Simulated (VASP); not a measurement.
# Ni (Fm-3m) in VASP: electric field gradients with r2SCAN

Aim: the electric field gradients of Ni with r2SCAN.

All numbers are computed with VASP 6.6.1; they aren't measurements. Logs are shortened: lines on timing, memory, paths and dates and some standing lists are left out, and cuts for length are marked.

## 1. The cell of the first run

Symmetry: Fm-3m, No. 225, cubic system. Conventional cell: a = 3.582 Å, b = 3.582 Å, c = 3.582 Å, α = 90.00°, β = 90.00°, γ = 90.00°. Within 3.3 Å of Ni (site symmetry m-3m) lie 12 Ni at 2.53 Å.

## 2. Electric field gradients, r2SCAN, collinear spin, ferromagnetic start (11.49 Å³/atom)

POSCAR

```
Ni
1.0
    0.0000000000      1.7912151680      1.7912151680
    1.7912151680      0.0000000000      1.7912151680
    1.7912151680      1.7912151680      0.0000000000
Ni
1
Direct
    0.0000000000      0.0000000000      0.0000000000
```

INCAR.step1

```
SYSTEM = Ni
PREC = Accurate ; ENCUT = 580
ISMEAR = -1 ; SIGMA = 0.05
LREAL = .False. ; LASPH = .True.
NELM = 200 ; ISPIN = 2
MAGMOM = 1.5 ; LMAXMIX = 4
NBANDS = 15 ; GGA = PE
ALGO = Normal ; EDIFF = 1E-5
LWAVE = .True. ; LCHARG = .False.
GGA_COMPAT = .False.
```

INCAR.step2

```
SYSTEM = Ni
PREC = Accurate ; ENCUT = 580
EDIFF = 1E-8 ; ISMEAR = -1
SIGMA = 0.05 ; LREAL = .False.
LASPH = .True. ; NELM = 200
ALGO = Normal ; ISIF = 2
LWAVE = .False. ; LCHARG = .False.
ISPIN = 2 ; MAGMOM = 1.5
LORBIT = 11 ; LMAXMIX = 4
METAGGA = R2SCAN ; LMIXTAU = .True.
LEFG = .True. ; NBANDS = 15
ISTART = 1 ; GGA_COMPAT = .False.
```

KPOINTS

```
regular mesh
0
Gamma
  18 18 18
  0 0 0
```

Potentials or basis: VASP PAW PBE potentials, release 64 (Ni).

Started as:

```sh
$ cat potpaw_PBE.64/Ni/POTCAR > POTCAR
$ cp INCAR.step1 INCAR
$ mpirun -np 1 vasp_std > vasp.out
$ cp INCAR.step2 INCAR
$ mpirun -np 1 vasp_std > vasp.out
```

OUTCAR:

```text
SYSTEM = Ni
   PREC = Accurate
   ENCUT = 580
   EDIFF = 1E-8
   ISMEAR = -1
   LREAL = .False.
   LASPH = .True.
   NELM = 200
   ISIF = 2
   ISPIN = 2
   LORBIT = 11
   METAGGA = R2SCAN
   ISTART = 1

 ion  position               nearest neighbor table
   1  0.000  0.000  0.000-

  LATTYP: Found a face centered cubic cell.
 ALAT       =     3.5824303360

  Lattice vectors:

 A1 = (   0.0000000000,   1.7912151680,   1.7912151680)
 A2 = (   1.7912151680,   0.0000000000,   1.7912151680)
 A3 = (   1.7912151680,   1.7912151680,   0.0000000000)

Analysis of symmetry for initial positions (statically):
=====================================================================
 Subroutine PRICEL returns:
 Original cell was already a primitive cell.

 Routine SETGRP: Setting up the symmetry group for a
 face centered cubic supercell.

 Subroutine GETGRP returns: Found 48 space group operations
 (whereof 48 operations were pure point group operations)
 out of a pool of 48 trial point group operations.

The static configuration has the point symmetry O_h .

Analysis of symmetry for dynamics (positions and initial velocities):
=====================================================================
 Subroutine PRICEL returns:
 Original cell was already a primitive cell.

 Routine SETGRP: Setting up the symmetry group for a
 face centered cubic supercell.

 Subroutine GETGRP returns: Found 48 space group operations
 (whereof 48 operations were pure point group operations)
 out of a pool of 48 trial point group operations.

The dynamic configuration has the point symmetry O_h .

Analysis of structural, dynamic, and magnetic symmetry:
=====================================================================
 Subroutine PRICEL returns:
 Original cell was already a primitive cell.

 Routine SETGRP: Setting up the symmetry group for a
 face centered cubic supercell.

 Subroutine GETGRP returns: Found 48 space group operations
 (whereof 48 operations were pure point group operations)
 out of a pool of 48 trial point group operations.

The overall configuration has the point symmetry O_h .

 Subroutine INISYM returns: Found 48 space group operations
 (whereof 48 operations are pure point group operations),
 and found     1 'primitive' translations

----------------------------------------------------------------------------------------

                                     Primitive cell

  volume of cell :      11.4941

  direct lattice vectors                    reciprocal lattice vectors
     0.000000000  1.791215168  1.791215168    -0.279140111  0.279140111  0.279140111
     1.791215168  0.000000000  1.791215168     0.279140111 -0.279140111  0.279140111
     1.791215168  1.791215168  0.000000000     0.279140111  0.279140111 -0.279140111

  length of vectors
     2.533160784  2.533160784  2.533160784     0.483484854  0.483484854  0.483484854

  position of ions in fractional coordinates (direct lattice)
     0.000000000  0.000000000  0.000000000

  ion indices of the primitive-cell ions
   primitive index   ion index
                 1           1

----------------------------------------------------------------------------------------

 KPOINTS: regular mesh

Automatic generation of k-mesh.
 Grid dimensions read from file:
 generate k-points for:   18   18   18

 Generating k-lattice:

  Cartesian coordinates                     Fractional coordinates (reciprocal lattice)
    -0.015507784  0.015507784  0.015507784     0.055555556  0.000000000  0.000000000
     0.015507784 -0.015507784  0.015507784     0.000000000  0.055555556  0.000000000
     0.015507784  0.015507784 -0.015507784     0.000000000  0.000000000  0.055555556

  Length of vectors
     0.026860270  0.026860270  0.026860270

  Shift w.r.t. Gamma in fractional coordinates (k-lattice)
     0.000000000  0.000000000  0.000000000

 Subroutine IBZKPT returns following result:
 ===========================================

 Found    195 irreducible k-points:

 Following reciprocal coordinates:
            Coordinates               Weight
[... 56 lines left out ...]
   EMIN   =  10.00;   EMAX   =-10.00  energy-range for DOS
   EFERMI =   0.00;   METHOD = LEGACY
   ISMEAR =    -1;   SIGMA  =   0.05  broadening in eV -4-tet -1-fermi 0-gaus
   EFERMI_NEDOS =   21; number of points for ismear=-14 and -15
   IALGO  =     38    algorithm
   IMIX   =      4    mixing-type and parameters
     AMIX     =   0.40;   BMIX     =  1.00
     AMIX_MAG =   1.60;   BMIX_MAG =  1.00
  volume/ion in A,a.u.               =      11.49        77.57
  Fermi-wavevector in a.u.,A,eV,Ry     =   1.562849  2.953357 33.232198  2.442498
  Thomas-Fermi vector in A             =   2.665707
   LORBIT       =     11    0 simple, 1 ext, 2 COOP (PROOUT), +10 PAW based schemes
   METAGGA = R2SCAN    functional components
   LHFCALC =     F    Hartree Fock is set to
   AEXX    =    0.0000 exact exchange contribution
   IVDW    =     0    specifies the selected vdW correction
   LEPSILON=     F    determine dielectric tensor
   LRPA    =     F    only Hartree local field effects (RPA)
 spin polarized calculation
  energy-cutoff  :      580.00
  volume of cell :       11.49
 maximum number of plane-waves:       375
   NGX =  9   NGY =  9   NGZ =  9

 number of electron       9.9999994 magnetization       0.7645761

 Free energy of the ion-electron system (eV)
  ---------------------------------------------------
  ext. energy  EPLUGINS =         0.00000000
  ---------------------------------------------------
  free energy    TOTEN  =       -11.90021800 eV

  energy without entropy =      -11.88989398  energy(sigma->0) =      -11.89505599

 E-fermi :   8.5913     XC(G=0): -14.0171

 val. band max:        8.5901306116   @ k =  -0.2778   0.2778   0.1111
 cond. band min:       8.5953156422   @ k =   0.3889   0.0556   0.0000
 fundamental gap:      0.0051850305
 Fermi energy:         8.5912622384

 spin component 1

 k-point     1 :       0.0000    0.0000    0.0000
  band No.  band energies     occupation
      1      -0.4427      1.00000
      2       5.7181      1.00000
      3       5.7181      1.00000
      4       5.7181      1.00000
      5       6.9413      1.00000
      6       6.9413      1.00000
      7      32.6279      0.00000
      8      36.3325      0.00000
      9      36.3325      0.00000
     10      36.3325      0.00000
     11      38.7856      0.00000
     12      38.7856      0.00000
     13      38.7856      0.00000
     14      42.3757      0.00000
[... 403 lines left out ...]
      4       5.9987      1.00000
      5       6.8238      1.00000
      6       7.1050      1.00000
      7      23.3552      0.00000
      8      30.5921      0.00000
      9      34.1980      0.00000
     10      35.9254      0.00000
     11      38.3760      0.00000
     12      38.8676      0.00000
     13      43.1878      0.00000
     14      43.9148      0.00000
     15      46.7188      0.00000

 [... further k-points ...]

 spin component 2

 k-point     1 :       0.0000    0.0000    0.0000
  band No.  band energies     occupation
      1      -0.7135      1.00000
      2       7.1361      1.00000
      3       7.1361      1.00000
      4       7.1361      1.00000
      5       7.7129      1.00000
      6       7.7129      1.00000
      7      32.3338      0.00000
      8      36.4473      0.00000
      9      36.4473      0.00000
     10      36.4474      0.00000
     11      39.1024      0.00000
     12      39.1024      0.00000
     13      39.1024      0.00000
     14      42.4587      0.00000
[... 403 lines left out ...]
      4       7.1709      1.00000
      5       7.8623      1.00000
      6       8.1503      0.99985
      7      23.5724      0.00000
      8      30.6938      0.00000
      9      34.2374      0.00000
     10      36.1806      0.00000
     11      38.5950      0.00000
     12      38.9836      0.00000
     13      43.4138      0.00000
     14      44.2689      0.00000
     15      47.2259      0.00000

 [... further k-points ...]
[... 5 lines left out ...]
  --------------------------------------------------------------------------------------
  -------------------------------------------------------------------------------------
  Total       -1.0917858     -1.0917858     -1.0917858     -0.0000000     -0.0000000      0.0000000
  in kB     -152.1860115   -152.1860115   -152.1860115     -0.0000000     -0.0000000      0.0000000
  external PRESSURE =    -152.1860115 kB  Pullay stress =       0.0000000 kB

 VOLUME and BASIS-vectors are now :
 -----------------------------------------------------------------------------
  energy-cutoff  :      580.00
  volume of cell :       11.49
      direct lattice vectors                 reciprocal lattice vectors
     0.000000000  1.791215168  1.791215168    -0.279140111  0.279140111  0.279140111
     1.791215168  0.000000000  1.791215168     0.279140111 -0.279140111  0.279140111
     1.791215168  1.791215168  0.000000000     0.279140111  0.279140111 -0.279140111

 POSITION                                       TOTAL-FORCE (eV/Angst)
 -----------------------------------------------------------------------------------
      0.00000      0.00000      0.00000         0.000000      0.000000      0.000000
 -----------------------------------------------------------------------------------
    total drift:                                0.000000      0.000000      0.000000

  FREE ENERGIE OF THE ION-ELECTRON SYSTEM (eV)
  ---------------------------------------------------
  free  energy   TOTEN  =       -11.9002180036 eV

  energy  without entropy=      -11.8898939791  energy(sigma->0) =      -11.89505599

 Electric field gradients (V/A^2)
---------------------------------------------------------------------
 ion       V_xx      V_yy      V_zz      V_xy      V_xz      V_yz
---------------------------------------------------------------------
   1      -0.000    -0.000     0.000    -0.001    -0.001    -0.001
---------------------------------------------------------------------

 Electric field gradients after diagonalization (V/A^2)
 (convention: |V_zz| > |V_xx| > |V_yy|)
----------------------------------------------------------------------
 ion       V_xx      V_yy      V_zz     asymmetry (V_yy - V_xx)/ V_zz
----------------------------------------------------------------------
   1       0.001     0.001    -0.002       0.000
----------------------------------------------------------------------

           NMR quadrupolar parameters

 Cq : quadrupolar parameter    Cq=e*Q*V_zz/h
 eta: asymmetry parameters     (V_yy - V_xx)/ V_zz
 Q  : nuclear electric quadrupole moment in mb (millibarn)
----------------------------------------------------------------------
 ion       Cq(MHz)       eta       Q (mb)
----------------------------------------------------------------------
   1      -0.000       0.000       1.000
----------------------------------------------------------------------

 total charge

# of ion       s       p       d       tot
------------------------------------------
    1        0.492   0.472   8.286   9.250

 magnetization (x)

# of ion       s       p       d       tot
------------------------------------------
    1       -0.010  -0.043   0.849   0.797
```

Run time: 5.5 min. Hardware: 1 thread of Intel Xeon 8481C, shared host; peak memory 0.18 GiB.

Results:

- Free energy: -11.9002 eV
- Pressure: -15.2 GPa
- Net moment: 0.76 μB per cell
- Site moments: Ni +0.80 μB
- Largest electric field gradient by atom: under 0.05 V/Å² on every atom
- Valence electrons inside the program's atomic spheres: Ni 9.25

Caveat: the cell stands under tension; the PAW data sets were made with another functional, which shifts forces and pressure a little.
